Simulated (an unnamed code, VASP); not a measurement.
**Cu: VASP beside the unnamed code**

INCAR

```
SYSTEM = Cu
PREC = Accurate
ENCUT = 600
EDIFF = 1E-7
ISMEAR = 0
SIGMA = 0.1
LREAL = .False.
LASPH = .True.
NELM = 80
ALGO = Fast
ISIF = 3
LWAVE = .False.
LCHARG = .False.
GGA = PS
IBRION = 2
NSW = 100
EDIFFG = -0.005
```

KPOINTS

```
regular mesh
0
Gamma
  18 18 6
  0 0 0
```

POSCAR

```
Cu
1.0
    2.5307640267      0.0000000000      0.0000000000
   -1.2653820134      2.1917059381      0.0000000000
    0.0000000000      0.0000000000      8.2618150800
Cu
4
Direct
    0.0000000000      0.0000000000      0.0000000000
    0.3333333300      0.6666666700      0.2500000000
    0.0000000000      0.0000000000      0.5000000000
    0.6666666700      0.3333333300      0.7500000000
```

Input for the unnamed code:

```yaml
crystal:
  lattice:
    - [2.5307640267, 0.0, 0.0]
    - [-1.2653820134, 2.1917059381, 0.0]
    - [0.0, 0.0, 8.26181508]
  atoms:
    - { symbol: Cu, position: [0.0, 0.0, 0.0] }
    - { symbol: Cu, position: [0.33333333, 0.66666667, 0.25] }
    - { symbol: Cu, position: [0.0, 0.0, 0.5] }
    - { symbol: Cu, position: [0.66666667, 0.33333333, 0.75] }
basis:
  ecutwfc: 420
kpoints:
  mp_grid: { grid: [18, 18, 6] }
hamiltonian:
  xc: pbesol
scf:
  occupations: { method: gaussian, width: 0.1 }
output:
  forces: true
  stress: true
  eigenvalues: true
relax:
  adjacent_minimum: "off"
  f_tol: 0.005
  max_steps: 80
  cell: { stress_tol: 0.05 }
```

Alike in both runs: task relaxation of cell and atoms; functional PBEsol; k mesh 18 × 18 × 6; occupations gaussian, width 0.1 eV; no spin polarisation.

|  | VASP | unnamed code |
| --- | --- | --- |
| version | VASP 6.6.1 | unnamed code |
| potentials or method | VASP PAW PBE potentials, release 64 (Cu) | scalar-relativistic, plane waves, PAW |
| plane-wave cutoff (eV) | 600 | 420 |
| valence electrons in the cell | 44 | 76 |

The unnamed code gave:

```
gap on the k mesh at the Fermi level, each at its own relaxed structure (eV)  : none
relaxed volume (Å³/atom)                                                      : 11.32
relaxed length of the cell vector where the two differ most in proportion (Å) : 2.520
```

Question: What did VASP give for the same quantities?

Answer: gap on the k mesh at the Fermi level, each at its own relaxed structure (eV): none; relaxed volume (Å³/atom): 11.38; relaxed length of the cell vector where the two differ most in proportion (Å): 2.524.

VASP's potentials were made for PBE, not for PBEsol. A gap of «none» marks a metal or a gap that the smearing closes. VASP's potentials hold 44 valence electrons a cell and the unnamed code's 76, so a difference there can come from the potentials and not from the codes.

Time and hardware:

- unnamed code: 106 s of wall time on 1 thread of an Arm Neoverse V1, started by `dft run input.yaml --threads 1 --pin off --max-ram 2560MiB --backend cpu --events-out ev --progress --plain --runs-dir out`.

Each time is that of a single run on a host shared with other jobs, which can slow it. The unnamed code's time covers its whole relaxation, of 6 steps. The unnamed code was a development build. These times show the scale of the cost.
